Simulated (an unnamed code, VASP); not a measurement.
Two plane-wave programs on MgScC4N4

```
CELL_PARAMETERS angstrom
6.31397 0.00000 0.00000
0.00000 6.31397 0.00000
0.00000 0.00000 6.31397
ATOMIC_POSITIONS crystal
Mg 0.50000 0.50000 0.50000
Sc 0.00000 0.00000 0.00000
C 0.20661 0.20661 0.20661
C 0.20661 0.79339 0.79339
C 0.79339 0.20661 0.79339
C 0.79339 0.79339 0.20661
N 0.31367 0.31367 0.31367
N 0.31367 0.68633 0.68633
N 0.68633 0.31367 0.68633
N 0.68633 0.68633 0.31367
```

Alike in both runs: task single point; functional PBE; k mesh 4 × 4 × 4; occupations gaussian, width 0.1 eV; collinear spin.

|  | VASP | unnamed code |
| --- | --- | --- |
| version | VASP 6.6.1 | unnamed code |
| potentials or method | VASP PAW PBE potentials, release 64 (Mg, Sc_sv, C, N) | scalar-relativistic, plane waves, PAW |
| plane-wave cutoff (eV) | 520 | 420 |
| valence electrons in the cell | 49 | 57 |

VASP gave:

- gap on the k mesh at the Fermi level (eV): none
- pressure (GPa): 0.8
- rms of the force components (eV/Å): 0.153
- net moment per atom (μB): 0.10
- size of the moment on the site where the two differ most (μB): 0.53

**Question.** What did the unnamed code give for the same quantities?

**Answer.** gap on the k mesh at the Fermi level (eV): none; pressure (GPa): 0.4; rms of the force components (eV/Å): 0.053; net moment per atom (μB): 0.10; size of the moment on the site where the two differ most (μB): 0.39.

Site moments also hang on the region over which each program counts them. Atom by atom the forces differ by 0.201 eV/Å (rms over components). A gap of «none» marks a metal or a gap that the smearing closes. One of these differences is far larger than is usual between the two programs; its cause wasn't traced. The functional is the same, so the differences come from potentials, cutoffs and numerics. VASP's potentials hold 49 valence electrons a cell and the unnamed code's 57, so a difference there can come from the potentials and not from the codes.

Noted on VASP's run: the standard files for N, O and F lose accuracy on very short bonds.

Run times:

|  | VASP | unnamed code |
| --- | --- | --- |
| wall time | not given | 31 s |
| run on | 1 core | 1 thread |
| processor | Intel Xeon Platinum 8259CL (Skylake/Cascade Lake) | Arm Neoverse V2 |
| launch command | `mpirun -np 1 vasp_std > vasp.out` | `dft run input.yaml --threads 1 --pin off --max-ram 2560MiB --backend cpu --events-out ev --progress --plain --runs-dir out` |

Each run was timed once on a host shared with other jobs, which can slow it. A time includes anything else that the run computed. The unnamed code was a development build. These times show the scale of the cost.
